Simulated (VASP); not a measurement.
# Zr2AlN3 (P6_3/mmc) in VASP: relaxation of cell and atoms with PBE

Aim: the relaxation of cell and atoms of Zr2AlN3 with PBE.

All numbers are computed with VASP 6.6.1; they aren't measurements. Logs are shortened: lines on timing, memory, paths and dates and some standing lists are left out, and cuts for length are marked.

## (1) The cell of the first run

The structure is hexagonal, space group P6_3/mmc (No. 194). The conventional cell has a = 3.090 Å, b = 3.090 Å, c = 16.288 Å, α = 90.00°, β = 90.00°, γ = 120.00°. Zr (site symmetry 3m) has 6 N at 2.25 to 2.31 Å and 6 Zr at 3.09 Å within 3.1 Å. Within 2.9 Å of Al (site symmetry -6m2) lie 6 N at 2.18 Å. N (site symmetry -3m) has 6 Zr at 2.25 Å and 8 N at 2.83 to 3.09 Å within 3.1 Å. N (site symmetry 3m) has 3 Al at 2.18 Å and 3 Zr at 2.31 Å and 2 N at 2.49 to 2.83 Å within 2.9 Å.

## (2) Relaxation of cell and atoms, PBE

The input, INCAR:

```
PREC     = Accurate       # precision mode
ENCUT    = 600            # plane-wave cutoff, eV
EDIFF    = 1E-7           # SCF threshold, eV
ISMEAR   = 0              # smearing method
SIGMA    = 0.1            # smearing width, eV
LREAL    = False          # projectors in reciprocal space
LASPH    = True           # aspherical terms in the spheres
NELM     = 120            # most SCF steps
ALGO     = Normal         # electronic algorithm
ISIF     = 3              # what is computed and relaxed
LWAVE    = False          # write WAVECAR
LCHARG   = False          # write CHGCAR
GGA      = PE             # functional
IBRION   = 2              # ionic algorithm
NSW      = 100            # ionic steps
EDIFFG   = -0.01          # ionic threshold
GGA_COMPAT= False        
NELMIN   = 4
```

The input, KPOINTS:

```
Automatic mesh
0
Gamma
  12 12 4
```

The input, POSCAR:

```
Zr2AlN3
1.0
    3.0902807050      0.0000000000      0.0000000000
   -1.5451403525      2.6762615954      0.0000000000
    0.0000000000      0.0000000000     16.2881580243
Zr Al N
4 2 6
Direct
    0.3333333333      0.6666666667      0.0838344118
    0.3333333333      0.6666666667      0.4161655882
    0.6666666667      0.3333333333      0.5838344118
    0.6666666667      0.3333333333      0.9161655882
    0.3333333333      0.6666666667      0.7500000000
    0.6666666667      0.3333333333      0.2500000000
    0.0000000000      0.0000000000      0.0000000000
    0.0000000000      0.0000000000      0.3264424559
    0.0000000000      0.0000000000      0.6735575441
    0.0000000000      0.0000000000      0.1735575441
    0.0000000000      0.0000000000      0.5000000000
    0.0000000000      0.0000000000      0.8264424559
```

Potentials or basis: VASP PAW PBE potentials, release 64 (Zr_sv, Al, N).

Launch:

```console
$ cat potpaw_PBE.64/Zr_sv/POTCAR potpaw_PBE.64/Al/POTCAR potpaw_PBE.64/N/POTCAR > POTCAR
$ mpirun -np 1 vasp_std > vasp.out
```

OUTCAR:

```text
PREC = Accurate
   ENCUT = 600
   EDIFF = 1E-7
   ISMEAR = 0
   LREAL = False
   LASPH = True
   NELM = 120
   ISIF = 3
   GGA = PE
   IBRION = 2
   NSW = 100
   EDIFFG = -0.01
   NELMIN = 4

 ion  position               nearest neighbor table
   1  0.333  0.667  0.084-   7 2.25   7 2.25   7 2.25  10 2.31  10 2.31  10 2.31   6 3.24   6 3.24
                             6 3.24   4 3.26   4 3.26   4 3.26
   2  0.333  0.667  0.416-  11 2.25  11 2.25  11 2.25   8 2.31   8 2.31   8 2.31   6 3.24   6 3.24
                             6 3.24   3 3.26   3 3.26   3 3.26
   3  0.667  0.333  0.584-  11 2.25  11 2.25  11 2.25   9 2.31   9 2.31   9 2.31   5 3.24   5 3.24
                             5 3.24   2 3.26   2 3.26   2 3.26
   4  0.667  0.333  0.916-   7 2.25   7 2.25   7 2.25  12 2.31  12 2.31  12 2.31   5 3.24   5 3.24
                             5 3.24   1 3.26   1 3.26   1 3.26
   5  0.333  0.667  0.750-   9 2.18  12 2.18   9 2.18  12 2.18   9 2.18  12 2.18   3 3.24   4 3.24
                             3 3.24   4 3.24   3 3.24   4 3.24
   6  0.667  0.333  0.250-   8 2.18  10 2.18   8 2.18  10 2.18   8 2.18  10 2.18   1 3.24   2 3.24
                             1 3.24   2 3.24   1 3.24   2 3.24
   7  0.000  0.000  0.000-   1 2.25   4 2.25   4 2.25   1 2.25   4 2.25   1 2.25
   8  0.000  0.000  0.326-   6 2.18   6 2.18   6 2.18   2 2.31   2 2.31   2 2.31
   9  0.000  0.000  0.674-   5 2.18   5 2.18   5 2.18   3 2.31   3 2.31   3 2.31
  10  0.000  0.000  0.174-   6 2.18   6 2.18   6 2.18   1 2.31   1 2.31   1 2.31
  11  0.000  0.000  0.500-   2 2.25   3 2.25   3 2.25   2 2.25   3 2.25   2 2.25
  12  0.000  0.000  0.826-   5 2.18   5 2.18   5 2.18   4 2.31   4 2.31   4 2.31

  LATTYP: Found a hexagonal cell.
 ALAT       =     3.0902807050
 C/A-ratio  =     5.2707697388

  Lattice vectors:

 A1 = (   3.0902807050,   0.0000000000,   0.0000000000)
 A2 = (  -1.5451403525,   2.6762615954,   0.0000000000)
 A3 = (   0.0000000000,   0.0000000000,  16.2881580243)

Analysis of symmetry for initial positions (statically):
=====================================================================
 Subroutine PRICEL returns:
 Original cell was already a primitive cell.

 Routine SETGRP: Setting up the symmetry group for a
 hexagonal supercell.

 Subroutine GETGRP returns: Found 24 space group operations
 (whereof 12 operations were pure point group operations)
 out of a pool of 24 trial point group operations.

The static configuration has the point symmetry D_3d.
 The point group associated with its full space group is D_6h.

Analysis of symmetry for dynamics (positions and initial velocities):
=====================================================================
 Subroutine PRICEL returns:
 Original cell was already a primitive cell.

 Routine SETGRP: Setting up the symmetry group for a
 hexagonal supercell.

 Subroutine GETGRP returns: Found 24 space group operations
 (whereof 12 operations were pure point group operations)
 out of a pool of 24 trial point group operations.

The dynamic configuration has the point symmetry D_3d.
 The point group associated with its full space group is D_6h.

 Subroutine INISYM returns: Found 24 space group operations
 (whereof 12 operations are pure point group operations),
 and found     1 'primitive' translations

----------------------------------------------------------------------------------------

                                     Primitive cell

  volume of cell :     134.7096

  direct lattice vectors                    reciprocal lattice vectors
     3.090280705  0.000000000  0.000000000     0.323595199  0.186827775  0.000000000
    -1.545140353  2.676261595  0.000000000     0.000000000  0.373655551  0.000000000
     0.000000000  0.000000000 16.288158024     0.000000000  0.000000000  0.061394296

  length of vectors
     3.090280705  3.090280705 16.288158024     0.373655551  0.373655551  0.061394296

  position of ions in fractional coordinates (direct lattice)
     0.333333333  0.666666667  0.083834412
     0.333333333  0.666666667  0.416165588
     0.666666667  0.333333333  0.583834412
     0.666666667  0.333333333  0.916165588
     0.333333333  0.666666667  0.750000000
     0.666666667  0.333333333  0.250000000
     0.000000000  0.000000000  0.000000000
     0.000000000  0.000000000  0.326442456
     0.000000000  0.000000000  0.673557544
     0.000000000  0.000000000  0.173557544
     0.000000000  0.000000000  0.500000000
     0.000000000  0.000000000  0.826442456

  ion indices of the primitive-cell ions
   primitive index   ion index
                 1           1
                 2           2
                 3           3
                 4           4
                 5           5
                 6           6
                 7           7
                 8           8
                 9           9
                10          10
                11          11
                12          12

----------------------------------------------------------------------------------------

 KPOINTS: Automatic mesh

Automatic generation of k-mesh.
 Grid dimensions read from file:
 generate k-points for:   12   12    4

 Generating k-lattice:

  Cartesian coordinates                     Fractional coordinates (reciprocal lattice)
     0.026966267  0.015568981  0.000000000     0.083333333  0.000000000  0.000000000
     0.000000000  0.031137963  0.000000000     0.000000000  0.083333333  0.000000000
     0.000000000  0.000000000  0.015348574     0.000000000  0.000000000  0.250000000

  Length of vectors
     0.031137963  0.031137963  0.015348574

  Shift w.r.t. Gamma in fractional coordinates (k-lattice)
     0.000000000  0.000000000  0.000000000

 Subroutine IBZKPT returns following result:
 ===========================================

 Found     57 irreducible k-points:

 Following reciprocal coordinates:
            Coordinates               Weight
  0.000000  0.000000  0.000000      1.000000
  0.083333  0.000000  0.000000      6.000000
  0.166667  0.000000  0.000000      6.000000
  0.250000  0.000000  0.000000      6.000000
  0.333333  0.000000  0.000000      6.000000
  0.416667  0.000000  0.000000      6.000000
[... 16 lines left out ...]
  0.250000  0.000000  0.250000     12.000000
  0.333333  0.000000  0.250000     12.000000
 [... further k-points ...]
   k-points           NKPTS =     57   k-points in BZ     NKDIM =     57   number of bands    NBANDS=     50
   number of dos      NEDOS =    301   number of ions     NIONS =     12
   total plane-waves  NPLWV = 109760
   dimension x,y,z NGX =    28 NGY =   28 NGZ =  140
   dimension x,y,z NGXF=    56 NGYF=   56 NGZF=  280
   ions per type =               4   2   6
   NGX,Y,Z   is equivalent  to a cutoff of  15.06, 15.06, 14.29 a.u.
   NGXF,Y,Z  is equivalent  to a cutoff of  30.13, 30.13, 28.58 a.u.
 SYSTEM =  unknown system
   PREC   = accura    normal or accurate (medium, high low for compatibility)
   ISTART =      0    job   : 0-new  1-cont  2-samecut
   ICHARG =      2    charge: 1-file 2-atom 10-const
   ISPIN  =      1    spin polarized calculation?
   LNONCOLLINEAR =      F non collinear calculations
   LSORBIT =      F    spin-orbit coupling
   LASPH  =      T    aspherical Exc in radial PAW
   ENCUT  =  600.0 eV  44.10 Ry    6.64 a.u.   6.17  6.17 32.53*2*pi/ulx,y,z
   NELM   =    120;   NELMIN=  4; NELMDL= -5     # of ELM steps
   EDIFF  = 0.1E-06   stopping-criterion for ELM
   LREAL  =      F    real-space projection
   EDIFFG = -.1E-01   stopping-criterion for IOM
   NSW    =    100    number of steps for IOM
   IBRION =      2    ionic relax: 0-MD 1-quasi-New 2-CG
   NFREE  =      1    steps in history (QN), initial steepest desc. (CG)
   ISIF   =      3    stress and relaxation
   ISYM   =      2    0-nonsym 1-usesym 2-fastsym
   POTIM  = 0.5000    time-step for ionic-motion
   TEBEG  =    0.0;   TEEND  =   0.0 temperature during run
   PSTRESS=    0.0 pullay stress
   NELECT =      84.0000    total number of electrons
   NUPDOWN=      -1.0000    fix difference up-down
   EMIN   =  10.00;   EMAX   =-10.00  energy-range for DOS
   EFERMI =   0.00;   METHOD = LEGACY
   ISMEAR =     0;   SIGMA  =   0.10  broadening in eV -4-tet -1-fermi 0-gaus
   EFERMI_NEDOS =   21; number of points for ismear=-14 and -15
   IALGO  =     38    algorithm
   IMIX   =      4    mixing-type and parameters
     AMIX     =   0.40;   BMIX     =  1.00
     AMIX_MAG =   1.60;   BMIX_MAG =  1.00
  volume/ion in A,a.u.               =      11.23        75.76
  Fermi-wavevector in a.u.,A,eV,Ry     =   1.398627  2.643021 26.615122  1.956156
  Thomas-Fermi vector in A             =   2.521766
   LORBIT       =      0    0 simple, 1 ext, 2 COOP (PROOUT), +10 PAW based schemes
   GGA     = PE    functional components
   LHFCALC =     F    Hartree Fock is set to
   AEXX    =    0.0000 exact exchange contribution
   IVDW    =     0    specifies the selected vdW correction
   LEPSILON=     F    determine dielectric tensor
   LRPA    =     F    only Hartree local field effects (RPA)
 conjugate gradient relaxation of ions
 non-spin polarized calculation
 Gauss-broadening in eV      SIGMA  =   0.10
  energy-cutoff  :      600.00
  volume of cell :      134.71
 maximum number of plane-waves:      4542
 NGX is ok and might be reduce to    28

--------------------------------------- Ionic step        1  -------------------------------------------

 number of electron      83.9999994 magnetization

 Free energy of the ion-electron system (eV)
  ---------------------------------------------------
  ext. energy  EPLUGINS =         0.00000000
  ---------------------------------------------------
  free energy    TOTEN  =      -106.74917594 eV

  energy without entropy =     -106.73677983  energy(sigma->0) =     -106.74297789

------------------------ aborting loop because EDIFF is reached ----------------------------------------

  FORCE on cell =-STRESS in cart. coord.  units (eV):
  Direction    XX          YY          ZZ          XY          YZ          ZX
  --------------------------------------------------------------------------------------
  -------------------------------------------------------------------------------------
  Total        0.3057837      0.3057837     -1.5171759      0.0000000     -0.0000000     -0.0000000
  in kB        3.6368591      3.6368591    -18.0446325      0.0000000     -0.0000000     -0.0000000
  external PRESSURE =      -3.5903048 kB  Pullay stress =       0.0000000 kB
[... 169 lines left out ...]
  energy  without entropy=     -106.7394273306  energy(sigma->0) =     -106.74575859

--------------------------------------- Ionic step        5  -------------------------------------------

 number of electron      83.9999994 magnetization

 Free energy of the ion-electron system (eV)
  ---------------------------------------------------
  ext. energy  EPLUGINS =         0.00000000
  ---------------------------------------------------
  free energy    TOTEN  =      -106.75213809 eV

  energy without entropy =     -106.73950609  energy(sigma->0) =     -106.74582209

 E-fermi :  11.3105     XC(G=0): -12.2512

 val. band max:       11.3019501766   @ k =   0.1667   0.0833   0.0000
 cond. band min:      11.3172611773   @ k =   0.2500   0.1667   0.0000
 fundamental gap:      0.0153110007
 Fermi energy:        11.3105097043

 k-point     1 :       0.0000    0.0000    0.0000
  band No.  band energies     occupation
      1     -37.9800      2.00000
      2     -37.9799      2.00000
      3     -37.9089      2.00000
      4     -37.9089      2.00000
      5     -16.6375      2.00000
      6     -16.6317      2.00000
[... 1261 lines left out ...]
     49      14.6929      0.00000
     50      14.7128      0.00000

 [... further k-points ...]

------------------------ aborting loop because EDIFF is reached ----------------------------------------

  FORCE on cell =-STRESS in cart. coord.  units (eV):
  Direction    XX          YY          ZZ          XY          YZ          ZX
  --------------------------------------------------------------------------------------
  -------------------------------------------------------------------------------------
  Total       -0.0090030     -0.0090030     -0.0104751      0.0000000      0.0000000      0.0000000
  in kB       -0.1072323     -0.1072323     -0.1247663      0.0000000      0.0000000      0.0000000
  external PRESSURE =      -0.1130769 kB  Pullay stress =       0.0000000 kB
[... 27 lines left out ...]
  FREE ENERGIE OF THE ION-ELECTRON SYSTEM (eV)
  ---------------------------------------------------
  free  energy   TOTEN  =      -106.7521380926 eV

  energy  without entropy=     -106.7395060880  energy(sigma->0) =     -106.74582209

 reached required accuracy - stopping structural energy minimisation
```

Wall time 43 min (1 thread of Oxide Virtual Turin-like, shared host); peak memory 0.57 GiB.

What came out:

```
Free energy                           : -106.7521 eV
Relaxed volume                        : 11.21 Å³/atom
Relaxed cell                          : a = 3.093 Å, b = 3.093 Å, c = 16.232 Å, α = 90.00°, β = 90.00°, γ = 120.00°
Space group after relaxing (to 0.1 Å) : P6_3/mmc (No. 194)
Energy gained by relaxing             : 0.2 meV/atom
Ionic steps                           : 5
Pressure after relaxing               : 0.0 GPa
Largest force after relaxing          : 0.005 eV/Å
Band gap on the k mesh                : zero (bands 42 and 43 overlap by 0.95 eV)
```

Forces on the atoms (eV/Å):
```
Zr   0.000  0.000  0.002
Zr   0.000  0.000 -0.002
Zr   0.000  0.000  0.002
Zr   0.000  0.000 -0.002
Al   0.000  0.000  0.000
Al   0.000  0.000  0.000
N    0.000  0.000  0.000
N    0.000  0.000  0.005
N    0.000  0.000 -0.005
N    0.000  0.000 -0.005
N    0.000  0.000  0.000
N    0.000  0.000  0.005
```

The path:
| step | energy change (eV) | largest force (eV/Å) | pressure (GPa) | volume (Å³) |
| --- | --- | --- | --- | --- |
| 1 | 0.0000 | 0.0242 | -0.36 | 134.71 |
| 2 | -0.0013 | 0.0338 | 0.52 | 134.22 |
| 3 | -0.0029 | 0.0158 | 0.14 | 134.43 |
| 4 | -0.0029 | 0.0111 | -0.14 | 134.59 |
| 5 | -0.0030 | 0.0049 | -0.01 | 134.52 |

Final structure:
```xyz
12
Lattice="3.0934 0.0000 0.0000 -1.5467 2.6789 0.0000 0.0000 0.0000 16.2321" Properties=species:S:1:pos:R:3 pbc="T T T"
Zr    0.0000    1.7860    1.3614
Zr    0.0000    1.7860    6.7546
Zr    1.5467    0.8930    9.4775
Zr    1.5467    0.8930   14.8707
Al    0.0000    1.7860   12.1741
Al    1.5467    0.8930    4.0580
N     0.0000    0.0000    0.0000
N     0.0000    0.0000    5.2984
N     0.0000    0.0000   10.9337
N    -1.5467    2.6789    2.8177
N     0.0000    0.0000    8.1161
N     0.0000    0.0000   13.4144
```
